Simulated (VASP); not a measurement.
**Hf8O15 (a cell with a defect): single point with PBE**

Hf8O15 (a cell with a defect):

```
Hf O
1.0
     0.00000    5.06970    5.10173
     5.29432    0.00000    5.10173
     5.29432    5.06970    0.00000
Hf O
8 15
Direct
  0.24460 0.00329 0.02690
  0.73738 0.51275 0.51179
  0.22789 0.48485 0.00749
  0.76540 0.97702 0.49099
  0.22193 0.02749 0.51030
  0.71888 0.53212 0.01676
  0.25469 0.48138 0.48659
  0.75918 0.98017 0.97469
  0.03496 0.32561 0.04468
  0.54732 0.84301 0.51566
  0.90189 0.99188 0.14481
  0.10861 0.38443 0.35935
  0.60992 0.88198 0.85011
  0.35522 0.63312 0.10493
  0.84005 0.15894 0.63334
  0.12808 0.85067 0.40632
  0.42482 0.45775 0.68565
  0.40967 0.10849 0.12873
  0.87563 0.55632 0.67622
  0.23436 0.15470 0.70570
  0.74842 0.65790 0.18980
  0.08354 0.79081 0.82175
  0.58962 0.30142 0.34400
```

| Item | Value |
| --- | --- |
| Program | VASP 6.6.1 |
| Task | single point |
| Functional | PBE |
| Potentials or basis | VASP PAW PBE potentials, release 64 (Hf_pv, O) |
| Cutoff | 520 eV |
| k mesh | 1 × 1 × 1, shifted |
| Occupations | fermi-dirac, width 0.01 eV |
| Spin | no spin polarisation |

* Largest force: 0.373 eV/Å

Forces in eV/Å, atoms in the order of the input:
```
Hf   0.024 -0.164  0.163
Hf   0.075 -0.001  0.117
Hf  -0.317 -0.160 -0.115
Hf  -0.010 -0.146 -0.039
Hf  -0.105 -0.039 -0.015
Hf   0.028  0.051  0.188
Hf  -0.168  0.005 -0.127
Hf  -0.133 -0.016 -0.025
O    0.077 -0.003  0.049
O    0.031  0.030  0.082
O   -0.017  0.104 -0.040
O    0.021  0.056 -0.023
O   -0.081  0.080 -0.080
O    0.130  0.025  0.049
O    0.011 -0.025  0.081
O    0.018  0.032 -0.075
O    0.050 -0.007  0.050
O    0.085 -0.017  0.117
O    0.058 -0.036 -0.165
O    0.027  0.059 -0.121
O   -0.068  0.041 -0.207
O    0.212  0.079  0.084
O    0.053  0.053  0.054
```

Levels at points of the mesh, in eV from the Fermi level:
| k point | band 80 | band 81 | band 82 | band 83 | band 84 | band 85 | band 86 | band 87 | band 88 | band 89 |
| --- | --- | --- | --- | --- | --- | --- | --- | --- | --- | --- |
| (0.25, 0.25, 0.25) | -0.96 | -0.84 | -0.76 | -0.39 | -0.27 | 2.94 | 4.02 | 4.26 | 4.50 | 4.61 |

Wall time 3.9 min on 1 thread of Intel Xeon 8481C, on a shared host, peak memory 0.45 GiB.

Caveat: the cell carries a net charge on a neutralising background, which shifts energy and pressure; the cell is charged against a uniform background, so pressure and absolute levels hang on convention; spin-orbit coupling is left out, which moves the levels of the heavy elements.
